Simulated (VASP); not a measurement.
# SnTe2 (R3m) in VASP: single point with PBE

Aim: the single point of SnTe2 with PBE.

Program: VASP 6.6.1. These are calculated values, not measurements. Logs are shortened: lines on timing, memory, paths and dates and some standing lists are left out, and cuts for length are marked.

**1. The cell of the first run**

Symmetry: R3m, No. 160, trigonal system. The conventional cell has a = 4.155 Å, b = 4.155 Å, c = 18.598 Å, α = 90.00°, β = 90.00°, γ = 120.00°. Within 4.4 Å of Sn (site symmetry 3m) lie 7 Te at 3.04 to 4.33 Å and 6 Sn at 4.16 Å. Te (site symmetry 3m) has 3 Sn at 3.08 Å and 10 Te at 3.39 to 4.16 Å within 4.2 Å. Within 4.4 Å of Te (site symmetry 3m) lie 4 Sn at 3.04 to 4.33 Å and 10 Te at 3.39 to 4.16 Å.

**2. Single point, PBE, collinear spin, zero start**

INCAR

```
SYSTEM = SnTe2
PREC = Accurate
ENCUT = 500
EDIFF = 1E-6
ISMEAR = -1
SIGMA = 0.02
LREAL = .FALSE.
LASPH = .TRUE.
NELM = 200
ALGO = Normal
ISIF = 2
LWAVE = .FALSE.
LCHARG = .FALSE.
ISPIN = 2
MAGMOM = 0 0 0
LORBIT = 11
GGA = PE
NBANDS = 24
GGA_COMPAT = .FALSE.
```

KPOINTS

```
regular mesh
0
G
  6 6 6
  0 0 0
```

POSCAR

```
SnTe2
1.0
    2.0775601589      1.1994799170      6.1992354730
   -2.0775601589      1.1994799170      6.1992354730
    0.0000000000     -2.3989598340      6.1992354730
Sn Te
1 2
Direct
   -0.0010738717     -0.0010738717     -0.0010738717
    0.4360168982      0.4360168982      0.4360168982
    0.2317236401      0.2317236401      0.2317236401
```

Potentials or basis: VASP PAW PBE potentials, release 64 (Sn_d, Te).

Command:

```
$ cat potpaw_PBE.64/Sn_d/POTCAR potpaw_PBE.64/Te/POTCAR > POTCAR
$ mpirun -np 1 vasp_std > vasp.out
```

OUTCAR:

```text
SYSTEM = SnTe2
   PREC = Accurate
   ENCUT = 500
   EDIFF = 1E-6
   ISMEAR = -1
   LREAL = .FALSE.
   LASPH = .TRUE.
   NELM = 200
   ISIF = 2
   ISPIN = 2
   LORBIT = 11
   GGA = PE

 ion  position               nearest neighbor table
   1  0.999  0.999  0.999-   3 3.04   3 3.04   3 3.04   2 3.08   2 3.08   2 3.08
   2  0.436  0.436  0.436-   1 3.08   1 3.08   1 3.08   3 3.39   3 3.39   3 3.39
   3  0.232  0.232  0.232-   1 3.04   1 3.04   1 3.04   2 3.39   2 3.39   2 3.39

  LATTYP: Found a trigonal (rhomboedric) cell.
 ALAT       =     6.6472196244
 COS(alpha) =     0.8046303241

  Lattice vectors:

 A1 = (   2.0775601589,   1.1994799170,   6.1992354730)
 A2 = (  -2.0775601589,   1.1994799170,   6.1992354730)
 A3 = (   0.0000000000,  -2.3989598340,   6.1992354730)

Analysis of symmetry for initial positions (statically):
=====================================================================
 Subroutine PRICEL returns:
 Original cell was already a primitive cell.

 Routine SETGRP: Setting up the symmetry group for a
 trigonal (rhombohedral) supercell.

 Subroutine GETGRP returns: Found  6 space group operations
 (whereof  6 operations were pure point group operations)
 out of a pool of 12 trial point group operations.

The static configuration has the point symmetry C_3v.

Analysis of symmetry for dynamics (positions and initial velocities):
=====================================================================
 Subroutine PRICEL returns:
 Original cell was already a primitive cell.

 Routine SETGRP: Setting up the symmetry group for a
 trigonal (rhombohedral) supercell.

 Subroutine GETGRP returns: Found  6 space group operations
 (whereof  6 operations were pure point group operations)
 out of a pool of 12 trial point group operations.

The dynamic configuration has the point symmetry C_3v.

Analysis of structural, dynamic, and magnetic symmetry:
=====================================================================
 Subroutine PRICEL returns:
 Original cell was already a primitive cell.

 Routine SETGRP: Setting up the symmetry group for a
 trigonal (rhombohedral) supercell.

 Subroutine GETGRP returns: Found  6 space group operations
 (whereof  6 operations were pure point group operations)
 out of a pool of 12 trial point group operations.

The overall configuration has the point symmetry C_3v.

 Subroutine INISYM returns: Found  6 space group operations
 (whereof  6 operations are pure point group operations),
 and found     1 'primitive' translations

----------------------------------------------------------------------------------------

                                     Primitive cell

  volume of cell :      92.6907

  direct lattice vectors                    reciprocal lattice vectors
     2.077560159  1.199479917  6.199235473     0.240666918  0.138949110  0.053770071
    -2.077560159  1.199479917  6.199235473    -0.240666918  0.138949110  0.053770071
     0.000000000 -2.398959834  6.199235473     0.000000000 -0.277898220  0.053770071

  length of vectors
     6.647219624  6.647219624  6.647219624     0.283052364  0.283052364  0.283052364

  position of ions in fractional coordinates (direct lattice)
     0.998926128  0.998926128  0.998926128
     0.436016898  0.436016898  0.436016898
     0.231723640  0.231723640  0.231723640

  ion indices of the primitive-cell ions
   primitive index   ion index
                 1           1
                 2           2
                 3           3

----------------------------------------------------------------------------------------

 KPOINTS: regular mesh

Automatic generation of k-mesh.
 Grid dimensions read from file:
 generate k-points for:    6    6    6

 Generating k-lattice:

  Cartesian coordinates                     Fractional coordinates (reciprocal lattice)
     0.040111153  0.023158185  0.008961679     0.166666667 -0.000000000  0.000000000
    -0.040111153  0.023158185  0.008961679    -0.000000000  0.166666667  0.000000000
     0.000000000 -0.046316370  0.008961679     0.000000000  0.000000000  0.166666667

  Length of vectors
     0.047175394  0.047175394  0.047175394

  Shift w.r.t. Gamma in fractional coordinates (k-lattice)
     0.000000000  0.000000000  0.000000000

 Subroutine IBZKPT returns following result:
 ===========================================

 Found     32 irreducible k-points:

 Following reciprocal coordinates:
            Coordinates               Weight
  0.000000  0.000000  0.000000      1.000000
  0.166667 -0.000000  0.000000      6.000000
  0.333333 -0.000000  0.000000      6.000000
  0.500000 -0.000000 -0.000000      3.000000
  0.166667  0.166667  0.000000      6.000000
  0.333333  0.166667  0.000000     12.000000
[... 16 lines left out ...]
  0.500000  0.500000  0.166667      6.000000
 -0.333333  0.500000  0.166667     12.000000
 [... further k-points ...]
   k-points           NKPTS =     32   k-points in BZ     NKDIM =     32   number of bands    NBANDS=     24
   number of dos      NEDOS =    301   number of ions     NIONS =      3
   total plane-waves  NPLWV = 110592
   dimension x,y,z NGX =    48 NGY =   48 NGZ =   48
   dimension x,y,z NGXF=    96 NGYF=   96 NGZF=   96
   ions per type =               1   2
   NGX,Y,Z   is equivalent  to a cutoff of  12.00, 12.00, 12.00 a.u.
   NGXF,Y,Z  is equivalent  to a cutoff of  24.01, 24.01, 24.01 a.u.
 SYSTEM =  SnTe2
   PREC   = accura    normal or accurate (medium, high low for compatibility)
   ISTART =      0    job   : 0-new  1-cont  2-samecut
   ICHARG =      2    charge: 1-file 2-atom 10-const
   ISPIN  =      2    spin polarized calculation?
   LNONCOLLINEAR =      F non collinear calculations
   LSORBIT =      F    spin-orbit coupling
   LASPH  =      T    aspherical Exc in radial PAW
   ENCUT  =  500.0 eV  36.75 Ry    6.06 a.u.  12.12 12.12 12.12*2*pi/ulx,y,z
   NELM   =    200;   NELMIN=  2; NELMDL= -5     # of ELM steps
   EDIFF  = 0.1E-05   stopping-criterion for ELM
   LREAL  =      F    real-space projection
   EDIFFG = 0.1E-04   stopping-criterion for IOM
   NSW    =      0    number of steps for IOM
   IBRION =     -1    ionic relax: 0-MD 1-quasi-New 2-CG
   NFREE  =      0    steps in history (QN), initial steepest desc. (CG)
   ISIF   =      2    stress and relaxation
   ISYM   =      2    0-nonsym 1-usesym 2-fastsym
   POTIM  = 0.5000    time-step for ionic-motion
   TEBEG  =    0.0;   TEEND  =   0.0 temperature during run
   PSTRESS=    0.0 pullay stress
   NELECT =      26.0000    total number of electrons
   NUPDOWN=      -1.0000    fix difference up-down
   EMIN   =  10.00;   EMAX   =-10.00  energy-range for DOS
   EFERMI =   0.00;   METHOD = LEGACY
   ISMEAR =    -1;   SIGMA  =   0.02  broadening in eV -4-tet -1-fermi 0-gaus
   EFERMI_NEDOS =   21; number of points for ismear=-14 and -15
   IALGO  =     38    algorithm
   IMIX   =      4    mixing-type and parameters
     AMIX     =   0.40;   BMIX     =  1.00
     AMIX_MAG =   1.60;   BMIX_MAG =  1.00
  volume/ion in A,a.u.               =      30.90       208.50
  Fermi-wavevector in a.u.,A,eV,Ry     =   1.071652  2.025129 15.625460  1.148439
  Thomas-Fermi vector in A             =   2.207399
   LORBIT       =     11    0 simple, 1 ext, 2 COOP (PROOUT), +10 PAW based schemes
   GGA     = PE    functional components
   LHFCALC =     F    Hartree Fock is set to
   AEXX    =    0.0000 exact exchange contribution
   IVDW    =     0    specifies the selected vdW correction
   LEPSILON=     F    determine dielectric tensor
   LRPA    =     F    only Hartree local field effects (RPA)
 spin polarized calculation
  energy-cutoff  :      500.00
  volume of cell :       92.69
 maximum number of plane-waves:      2375
   NGX = 25   NGY = 25   NGZ = 25

 number of electron      26.0000002 magnetization      -0.0000005

 number of electron      26.0000002 magnetization       0.0000010

 Free energy of the ion-electron system (eV)
  ---------------------------------------------------
  ext. energy  EPLUGINS =         0.00000000
  ---------------------------------------------------
  free energy    TOTEN  =       -10.15997348 eV

  energy without entropy =      -10.15693184  energy(sigma->0) =      -10.15845266

 E-fermi :   6.6992     XC(G=0):  -9.5542

 val. band max:        6.6931808326   @ k =   0.5000   0.3333   0.1667
 cond. band min:       6.7183117032   @ k =   0.3333   0.3333   0.1667
 fundamental gap:      0.0251308706
 Fermi energy:         6.6992293884

 spin component 1

 k-point     1 :       0.0000    0.0000    0.0000
  band No.  band energies     occupation
      1     -14.8978      1.00000
      2     -14.8978      1.00000
      3     -14.8752      1.00000
      4     -14.8752      1.00000
      5     -14.8712      1.00000
      6      -6.1941      1.00000
[... 16 lines left out ...]
     23      15.1163      0.00000
     24      15.1163      0.00000
[... 598 lines left out ...]
      2     -14.8897      1.00000
      3     -14.8822      1.00000
      4     -14.8795      1.00000
      5     -14.8600      1.00000
      6      -4.3243      1.00000
[... 16 lines left out ...]
     23      17.5782      0.00000
     24      18.2636      0.00000

 [... further k-points ...]

 spin component 2

 k-point     1 :       0.0000    0.0000    0.0000
  band No.  band energies     occupation
      1     -14.8978      1.00000
      2     -14.8978      1.00000
      3     -14.8752      1.00000
      4     -14.8752      1.00000
      5     -14.8713      1.00000
      6      -6.1941      1.00000
[... 16 lines left out ...]
     23      15.1163      0.00000
     24      15.1163      0.00000
[... 598 lines left out ...]
      2     -14.8897      1.00000
      3     -14.8822      1.00000
      4     -14.8795      1.00000
      5     -14.8600      1.00000
      6      -4.3243      1.00000
[... 16 lines left out ...]
     23      17.5782      0.00000
     24      18.2635      0.00000

 [... further k-points ...]

------------------------ aborting loop because EDIFF is reached ----------------------------------------

  FORCE on cell =-STRESS in cart. coord.  units (eV):
  Direction    XX          YY          ZZ          XY          YZ          ZX
  --------------------------------------------------------------------------------------
  -------------------------------------------------------------------------------------
  Total        0.9779317      0.9779317      1.0732626     -0.0000000      0.0000000      0.0000000
  in kB       16.9037534     16.9037534     18.5515669     -0.0000000      0.0000000      0.0000000
  external PRESSURE =      17.4530246 kB  Pullay stress =       0.0000000 kB

 VOLUME and BASIS-vectors are now :
 -----------------------------------------------------------------------------
  energy-cutoff  :      500.00
  volume of cell :       92.69
      direct lattice vectors                 reciprocal lattice vectors
     2.077560159  1.199479917  6.199235473     0.240666918  0.138949110  0.053770071
    -2.077560159  1.199479917  6.199235473    -0.240666918  0.138949110  0.053770071
     0.000000000 -2.398959834  6.199235473     0.000000000 -0.277898220  0.053770071

 POSITION                                       TOTAL-FORCE (eV/Angst)
 -----------------------------------------------------------------------------------
      0.00000      0.00000     18.57773         0.000000     -0.000000      0.029277
      0.00000      0.00000      8.10891         0.000000      0.000000      0.221357
      0.00000      0.00000      4.30953         0.000000      0.000000     -0.250634
 -----------------------------------------------------------------------------------
    total drift:                               -0.000000      0.000000     -0.001754

  FREE ENERGIE OF THE ION-ELECTRON SYSTEM (eV)
  ---------------------------------------------------
  free  energy   TOTEN  =       -10.1599734800 eV

  energy  without entropy=      -10.1569318374  energy(sigma->0) =      -10.15845266

 total charge

# of ion       s       p       d       tot
------------------------------------------
    1        1.253   0.885  10.000  12.138
    2        1.418   1.856   0.034   3.308
    3        1.416   1.869   0.037   3.322
--------------------------------------------------
tot          4.087   4.610  10.072  18.769

 magnetization (x)

# of ion       s       p       d       tot
------------------------------------------
    1       -0.000   0.000   0.000   0.000
    2       -0.000   0.000  -0.000   0.000
    3       -0.000  -0.000  -0.000  -0.000
--------------------------------------------------
tot         -0.000   0.000   0.000  -0.000
```

Wall time 4.4 min (1 thread of Intel Xeon 8481C, shared host); peak memory 0.44 GiB.

Results:

```
Free energy                                           : -10.1600 eV
Pressure                                              : 1.7 GPa
Largest force                                         : 0.251 eV/Å
Band gap on the k mesh                                : zero (filled and empty bands overlap)
Net moment                                            : 0.00 μB per cell
Valence electrons inside the program's atomic spheres : Sn 12.14; Te 3.31, 3.32
```

Forces on the atoms (eV/Å):
```
Sn   0.000  0.000  0.029
Te   0.000  0.000  0.221
Te   0.000  0.000 -0.251
```

Stress tensor (GPa, compression positive):
```
1.69 0.00 0.00
0.00 1.69 0.00
0.00 0.00 1.86
```

Levels at points of the mesh, in eV from the Fermi level:
Spin up:
```csv
k point,band 10,band 11,band 12,band 13,band 14,band 15,band 16,band 17
"(0.00, 0.00, 0.00)",-0.88,-0.81,-0.81,-0.81,-0.45,2.77,2.77,4.12
"(0.50, 0.00, 0.00)",-3.09,-2.36,-2.03,-1.91,0.35,1.37,3.66,4.42
"(0.50, 0.50, 0.00)",-2.98,-2.93,-2.11,-0.16,0.55,2.29,2.53,3.13
"(0.50, 0.50, 0.50)",-1.51,-1.51,0.16,0.16,1.37,2.43,2.43,2.83
```
Spin down:
```tsv
k point	band 10	band 11	band 12	band 13	band 14	band 15	band 16	band 17
(0.00, 0.00, 0.00)	-0.88	-0.81	-0.81	-0.81	-0.45	2.77	2.77	4.12
(0.50, 0.00, 0.00)	-3.09	-2.36	-2.03	-1.91	0.35	1.37	3.66	4.42
(0.50, 0.50, 0.00)	-2.98	-2.93	-2.11	-0.16	0.55	2.29	2.53	3.13
(0.50, 0.50, 0.50)	-1.51	-1.51	0.16	0.16	1.37	2.43	2.43	2.83
```

Caveat: spin-orbit coupling is left out, which moves the levels of the heavy elements.

The gap in the log of VASP goes by the Fermi energy; the results here count the filled bands.